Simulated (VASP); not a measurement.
Cr:

```
Cr
1.0
     0.00000    2.52977    2.52977
     2.52977    0.00000    2.52977
     2.52977    2.52977    0.00000
Cr
2
Direct
  0.12500 0.12500 0.12500
  0.87500 0.87500 0.87500
```

This isn't the form of Cr at room conditions, which is bcc.

* Program: VASP 6.6.1
* Task: relaxation of cell and atoms
* Functional: PBEsol
* Potentials or basis: VASP PAW PBE potentials, release 64 (Cr_pv)
* Cutoff: 600 eV
* k mesh: 11 × 11 × 11
* Occupations: fermi-dirac, width 0.1 eV
* Spin: no spin polarisation

At the start: pressure -2.8 GPa; volume 16.19 Å³/atom.

**Question.** How do energy, volume and symmetry change on relaxing?

**Answer.** Over 3 steps the energy falls by 3.6 meV/atom and the volume is 15.78 Å³/atom (-2.5 %); space group Fd-3m (No. 227, to 0.1 Å) before and after.

The path:
| step | energy change (eV) | largest force (eV/Å) | pressure (GPa) | volume (Å³) |
| --- | --- | --- | --- | --- |
| 1 | 0.0000 | 0.0000 | -2.80 | 32.38 |
| 2 | -0.0044 | 0.0000 | 1.91 | 31.07 |
| 3 | -0.0073 | 0.0000 | -0.01 | 31.56 |

Final structure:
```xyz
2
Lattice="0.0000 2.5084 2.5084 2.5084 0.0000 2.5084 2.5084 2.5084 0.0000" Properties=species:S:1:pos:R:3 pbc="T T T"
Cr    0.6271    0.6271    0.6271
Cr    4.3896    4.3896    4.3896
```

Caveat: the PAW data sets were made with another functional, which shifts forces and pressure a little; the run has no spin polarisation.

Time and hardware: the PBEsol cell relaxation behind this (2 atoms in its input) took 2 min of wall time on one MPI rank of Intel Xeon 8259CL. Command: `mpirun -np 1 vasp_std > vasp.out`. The host was shared with other jobs.
